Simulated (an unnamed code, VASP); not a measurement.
Two plane-wave programs on Ti3Al5Ni2

```
Ti Al Ni
1.0
     2.85378    0.00000    0.00000
     0.00000    2.85378    0.00000
     0.00000    0.00000   17.90961
Ti Al Ni
3 5 2
Direct
  0.50000 0.50000 0.72514
  0.50000 0.50000 0.50000
  0.50000 0.50000 0.27486
  0.00000 0.00000 0.00000
  0.00000 0.00000 0.83584
  0.00000 0.00000 0.61253
  0.00000 0.00000 0.38747
  0.00000 0.00000 0.16416
  0.50000 0.50000 0.91816
  0.50000 0.50000 0.08184
```

Alike in both runs: functional PBE; k mesh 14 × 14 × 2; occupations gaussian, width 0.1 eV; no spin polarisation.

The unnamed code relaxed the structure, and its values are those at the end. VASP's run is a single point on that final structure, the one shown.

|  | VASP | unnamed code |
| --- | --- | --- |
| version | VASP 6.6.1 | unnamed code |
| potentials or method | VASP PAW PBE potentials, release 64 (Ti_sv, Al, Ni) | scalar-relativistic, plane waves, PAW |
| plane-wave cutoff (eV) | 520 | 420 |
| valence electrons in the cell | 71 | 87 |

|  | VASP | unnamed code | unnamed code less VASP |
| --- | --- | --- | --- |
| gap on the k mesh at the Fermi level (eV) | none | none | - |
| pressure (GPa) | 0.0 | 0.0 | +0.05 |

A gap of «none» marks a metal or a gap that the smearing closes. With one functional, cell and mesh, what is left measures potentials, basis and numerics. VASP's potentials hold 71 valence electrons a cell and the unnamed code's 87, so a difference there can come from the potentials and not from the codes.

Time and hardware:

|  | unnamed code | VASP |
| --- | --- | --- |
| wall time | 124 s | not given |
| run on | 1 thread | 1 core |
| processor | Arm Neoverse V2 | Intel Xeon 8259CL |
| launch command | `dft run input.yaml --threads 1 --pin off --max-ram 2560MiB --backend cpu --events-out ev --progress --plain --runs-dir out` | `mpirun -np 1 vasp_std > vasp.out` |

Each time is that of a single run on a shared host, so it is rough. The unnamed code's time covers its whole relaxation, of 4 steps. The unnamed code was a development build.
